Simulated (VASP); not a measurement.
# CdS (P3m1) in VASP: notebook, part 2 of 2

VASP 6.6.1. Earlier steps stand in the parts before.

### Step 3. Relaxation of the atoms, PBEsol

INCAR

```
SYSTEM = CdS
PREC = Accurate ; ENCUT = 450
EDIFF = 1E-7 ; ISMEAR = 0
SIGMA = 0.01 ; LREAL = .False.
LASPH = .True. ; NELM = 120
ALGO = Normal ; ISIF = 2
LWAVE = .False. ; LCHARG = .False.
GGA = PS ; IBRION = 2
NSW = 80 ; EDIFFG = -0.02
GGA_COMPAT = .False. ; NELMIN = 4
```

KPOINTS

```
Automatic mesh
0
Gamma
  5 5 4
  0 0 0
```

POSCAR

```
CdS
1.0
    4.2611695900      0.0000000000      0.0000000000
   -2.1305847900      3.6902811100      0.0000000000
    0.0000000000      0.0000000000      5.8041729400
Cd S
1 1
Direct
    0.0000000000      0.0000000000      0.4426919200
    0.6666666667      0.3333333333      0.4343080800
```

Potentials or basis: VASP PAW PBE potentials, release 64 (Cd, S).

The run is started by

```bash
> cat potpaw_PBE.64/Cd/POTCAR potpaw_PBE.64/S/POTCAR > POTCAR
> mpirun -np 1 vasp_std > vasp.out
```

OUTCAR:

```text
SYSTEM = CdS
   PREC = Accurate
   ENCUT = 450
   EDIFF = 1E-7
   ISMEAR = 0
   LREAL = .False.
   LASPH = .True.
   NELM = 120
   ISIF = 2
   GGA = PS
   IBRION = 2
   NSW = 80
   EDIFFG = -0.02
   NELMIN = 4

 ion  position               nearest neighbor table
   1  0.000  0.000  0.443-   2 2.46   2 2.46   2 2.46
   2  0.667  0.333  0.434-   1 2.46   1 2.46   1 2.46

  LATTYP: Found a hexagonal cell.
 ALAT       =     4.2611695900
 C/A-ratio  =     1.3621079418

  Lattice vectors:

 A1 = (   4.2611695900,   0.0000000000,   0.0000000000)
 A2 = (  -2.1305847900,   3.6902811100,   0.0000000000)
 A3 = (   0.0000000000,   0.0000000000,   5.8041729400)

Analysis of symmetry for initial positions (statically):
=====================================================================
 Subroutine PRICEL returns:
 Original cell was already a primitive cell.

 Routine SETGRP: Setting up the symmetry group for a
 hexagonal supercell.

 Subroutine GETGRP returns: Found  6 space group operations
 (whereof  6 operations were pure point group operations)
 out of a pool of 24 trial point group operations.

The static configuration has the point symmetry C_3v.

Analysis of symmetry for dynamics (positions and initial velocities):
=====================================================================
 Subroutine PRICEL returns:
 Original cell was already a primitive cell.

 Routine SETGRP: Setting up the symmetry group for a
 hexagonal supercell.

 Subroutine GETGRP returns: Found  6 space group operations
 (whereof  6 operations were pure point group operations)
 out of a pool of 24 trial point group operations.

The dynamic configuration has the point symmetry C_3v.

 Subroutine INISYM returns: Found  6 space group operations
 (whereof  6 operations are pure point group operations),
 and found     1 'primitive' translations

----------------------------------------------------------------------------------------

                                     Primitive cell

  volume of cell :      91.2701

  direct lattice vectors                    reciprocal lattice vectors
     4.261169590  0.000000000  0.000000000     0.234677353  0.135491033  0.000000000
    -2.130584790  3.690281110  0.000000000     0.000000000  0.270982066  0.000000000
     0.000000000  0.000000000  5.804172940     0.000000000  0.000000000  0.172289835

  length of vectors
     4.261169590  4.261169583  5.804172940     0.270982066  0.270982066  0.172289835

  position of ions in fractional coordinates (direct lattice)
     0.000000000  0.000000000  0.442691920
     0.666666667  0.333333333  0.434308080

  ion indices of the primitive-cell ions
   primitive index   ion index
                 1           1
                 2           2

----------------------------------------------------------------------------------------

 KPOINTS: Automatic mesh

[... 26 lines left out ...]
  0.400000 -0.000000  0.000000      6.000000
  0.200000  0.200000  0.000000      6.000000
  0.400000  0.200000  0.000000      6.000000
  0.000000  0.000000  0.250000      2.000000
[... 9 lines left out ...]
  0.200000  0.200000  0.500000      6.000000
  0.400000  0.200000  0.500000      6.000000
   k-points           NKPTS =     17   k-points in BZ     NKDIM =     17   number of bands    NBANDS=     13
   number of dos      NEDOS =    301   number of ions     NIONS =      2
   total plane-waves  NPLWV =  36000
   dimension x,y,z NGX =    30 NGY =   30 NGZ =   40
   dimension x,y,z NGXF=    60 NGYF=   60 NGZF=   80
   ions per type =               1   1
   NGX,Y,Z   is equivalent  to a cutoff of  11.70, 11.70, 11.46 a.u.
   NGXF,Y,Z  is equivalent  to a cutoff of  23.41, 23.41, 22.91 a.u.
 SYSTEM =  CdS
   PREC   = accura    normal or accurate (medium, high low for compatibility)
   ISTART =      0    job   : 0-new  1-cont  2-samecut
   ICHARG =      2    charge: 1-file 2-atom 10-const
   ISPIN  =      1    spin polarized calculation?
   LNONCOLLINEAR =      F non collinear calculations
   LSORBIT =      F    spin-orbit coupling
   LASPH  =      T    aspherical Exc in radial PAW
   ENCUT  =  450.0 eV  33.07 Ry    5.75 a.u.   7.37  7.37 10.04*2*pi/ulx,y,z
   NELM   =    120;   NELMIN=  4; NELMDL= -5     # of ELM steps
   EDIFF  = 0.1E-06   stopping-criterion for ELM
   LREAL  =      F    real-space projection
   EDIFFG = -.2E-01   stopping-criterion for IOM
   NSW    =     80    number of steps for IOM
   IBRION =      2    ionic relax: 0-MD 1-quasi-New 2-CG
   NFREE  =      1    steps in history (QN), initial steepest desc. (CG)
   ISIF   =      2    stress and relaxation
   ISYM   =      2    0-nonsym 1-usesym 2-fastsym
   POTIM  = 0.5000    time-step for ionic-motion
   TEBEG  =    0.0;   TEEND  =   0.0 temperature during run
   PSTRESS=    0.0 pullay stress
   NELECT =      18.0000    total number of electrons
   NUPDOWN=      -1.0000    fix difference up-down
   EMIN   =  10.00;   EMAX   =-10.00  energy-range for DOS
   EFERMI =   0.00;   METHOD = LEGACY
   ISMEAR =     0;   SIGMA  =   0.01  broadening in eV -4-tet -1-fermi 0-gaus
   EFERMI_NEDOS =   21; number of points for ismear=-14 and -15
   IALGO  =     38    algorithm
   IMIX   =      4    mixing-type and parameters
     AMIX     =   0.40;   BMIX     =  1.00
     AMIX_MAG =   1.60;   BMIX_MAG =  1.00
  volume/ion in A,a.u.               =      45.64       307.96
  Fermi-wavevector in a.u.,A,eV,Ry     =   0.952919  1.800756 12.354841  0.908055
  Thomas-Fermi vector in A             =   2.081527
   LORBIT       =      0    0 simple, 1 ext, 2 COOP (PROOUT), +10 PAW based schemes
   GGA     = PS    functional components
   LHFCALC =     F    Hartree Fock is set to
   AEXX    =    0.0000 exact exchange contribution
   IVDW    =     0    specifies the selected vdW correction
   LEPSILON=     F    determine dielectric tensor
   LRPA    =     F    only Hartree local field effects (RPA)
 conjugate gradient relaxation of ions
 non-spin polarized calculation
 Gauss-broadening in eV      SIGMA  =   0.01
  energy-cutoff  :      450.00
  volume of cell :       91.27
 maximum number of plane-waves:      2000
 NGX is ok and might be reduce to    30

 number of electron      18.0000017 magnetization

 Free energy of the ion-electron system (eV)
  ---------------------------------------------------
  ext. energy  EPLUGINS =         0.00000000
  ---------------------------------------------------
  free energy    TOTEN  =        -6.16378640 eV

  energy without entropy =       -6.16378640  energy(sigma->0) =       -6.16378640

 E-fermi :  -2.1504     XC(G=0):  -6.1858

 val. band max:       -2.1925315906   @ k =   0.0000   0.0000   0.5000
 cond. band min:      -0.7788559859   @ k =   0.0000   0.0000   0.0000
 fundamental gap:      1.4136756048
 Fermi energy:        -2.1504263693

 k-point     1 :       0.0000    0.0000    0.0000
  band No.  band energies     occupation
      1     -13.7937      2.00000
      2      -9.8392      2.00000
      3      -9.8392      2.00000
      4      -9.3183      2.00000
      5      -9.3183      2.00000
      6      -9.1060      2.00000
      7      -3.2454      2.00000
      8      -2.1968      2.00000
      9      -2.1968      2.00000
     10      -0.7789      0.00000
     11       3.4809      0.00000
     12       4.6559      0.00000
     13       4.6559      0.00000
[... 242 lines left out ...]
  band No.  band energies     occupation
      1     -13.4224      2.00000
      2      -9.5908      2.00000
      3      -9.5052      2.00000
      4      -9.4228      2.00000
      5      -9.3506      2.00000
      6      -8.8208      2.00000
      7      -5.6851      2.00000
      8      -4.2396      2.00000
      9      -2.3621      2.00000
     10       2.1498      0.00000
     11       2.7272      0.00000
     12       5.0476      0.00000
     13       5.6171      0.00000

------------------------ aborting loop because EDIFF is reached ----------------------------------------

  FORCE on cell =-STRESS in cart. coord.  units (eV):
  Direction    XX          YY          ZZ          XY          YZ          ZX
  --------------------------------------------------------------------------------------
  -------------------------------------------------------------------------------------
  Total       -1.1396496     -1.1396496     -0.0437886     -0.0000000      0.0000000     -0.0000000
  in kB      -20.0056792    -20.0056792     -0.7686752     -0.0000000      0.0000000     -0.0000000
  external PRESSURE =     -13.5933445 kB  Pullay stress =       0.0000000 kB

 VOLUME and BASIS-vectors are now :
 -----------------------------------------------------------------------------
  energy-cutoff  :      450.00
  volume of cell :       91.27
      direct lattice vectors                 reciprocal lattice vectors
     4.261169590  0.000000000  0.000000000     0.234677353  0.135491033  0.000000000
    -2.130584790  3.690281110  0.000000000     0.000000000  0.270982066  0.000000000
     0.000000000  0.000000000  5.804172940     0.000000000  0.000000000  0.172289835

 POSITION                                       TOTAL-FORCE (eV/Angst)
 -----------------------------------------------------------------------------------
      0.00000      0.00000      2.56946         0.000000     -0.000000     -0.012611
      2.13058      1.23009      2.52080        -0.000000      0.000000      0.012611
 -----------------------------------------------------------------------------------
    total drift:                               -0.000001      0.000000      0.001079

  FREE ENERGIE OF THE ION-ELECTRON SYSTEM (eV)
  ---------------------------------------------------
  free  energy   TOTEN  =        -6.1637863962 eV

  energy  without entropy=       -6.1637863962  energy(sigma->0) =       -6.16378640

 reached required accuracy - stopping structural energy minimisation
```

OSZICAR:

```text
N       E                     dE             d eps       ncg     rms          rms(c)
DAV:   1     0.102707272465E+03    0.10271E+03   -0.74697E+03   442   0.103E+03
DAV:   2    -0.703270518084E+00   -0.10341E+03   -0.98798E+02   522   0.264E+02
DAV:   3    -0.683359948701E+01   -0.61303E+01   -0.61088E+01   532   0.657E+01
DAV:   4    -0.690120962975E+01   -0.67610E-01   -0.67598E-01   512   0.679E+00
DAV:   5    -0.690253982455E+01   -0.13302E-02   -0.13302E-02   547   0.912E-01    0.719E+00
DAV:   6    -0.619874362598E+01    0.70380E+00   -0.15124E+00   610   0.161E+01    0.566E+00
DAV:   7    -0.616510177261E+01    0.33642E-01   -0.28883E-01   457   0.413E+00    0.277E+00
DAV:   8    -0.616299572417E+01    0.21060E-02   -0.34470E-02   487   0.263E+00    0.313E-01
DAV:   9    -0.616278081764E+01    0.21491E-03   -0.48724E-03   492   0.107E+00    0.118E-01
DAV:  10    -0.616339858982E+01   -0.61777E-03   -0.55378E-04   462   0.211E-01    0.111E-01
DAV:  11    -0.616381381958E+01   -0.41523E-03   -0.51652E-04   467   0.197E-01    0.552E-02
DAV:  12    -0.616377914038E+01    0.34679E-04   -0.10498E-04   508   0.146E-01    0.123E-02
DAV:  13    -0.616378528492E+01   -0.61445E-05   -0.12903E-05   447   0.253E-02    0.950E-03
DAV:  14    -0.616378638048E+01   -0.10956E-05   -0.11057E-06   495   0.115E-02    0.326E-03
DAV:  15    -0.616378639619E+01   -0.15707E-07   -0.14574E-07   386   0.517E-03
   1 F= -.61637864E+01 E0= -.61637864E+01  d E =-.616379E+01
```

Run time: 26 s. Hardware: 1 thread of Intel Xeon 8259CL, shared host; peak memory 0.19 GiB.

What came out:

- Free energy: -6.1638 eV
- Pressure after relaxing: -1.4 GPa
- Largest force after relaxing: 0.013 eV/Å
- Band gap on the k mesh: 1.41 eV

Forces on the atoms (eV/Å):
```
Cd   0.000  0.000 -0.013
S    0.000  0.000  0.013
```

Final structure:
```yaml
crystal:
  lattice:
    - [4.26117, 0.00000, 0.00000]
    - [-2.13058, 3.69028, 0.00000]
    - [0.00000, 0.00000, 5.80417]
  atoms:
    - { symbol: Cd, position: [0.00000, 0.00000, 0.44269] }
    - { symbol: S, position: [0.66667, 0.33333, 0.43431] }
```

Levels at points of the mesh, in eV from the valence-band top:
```csv
k point,band 5,band 6,band 7,band 8,band 9,band 10,band 11,band 12,band 13
"(0.00, 0.00, 0.00)",-7.13,-6.91,-1.05,0.00,0.00,1.41,5.67,6.85,6.85
"(0.00, 0.00, 0.50)",-7.13,-6.90,-1.26,0.00,0.00,1.67,5.13,6.90,6.90
```

Caveat: the relaxation stopped at its first step, so nothing moved; the PAW data sets were made with another functional, which shifts forces and pressure a little. A k mesh can miss the band edges.
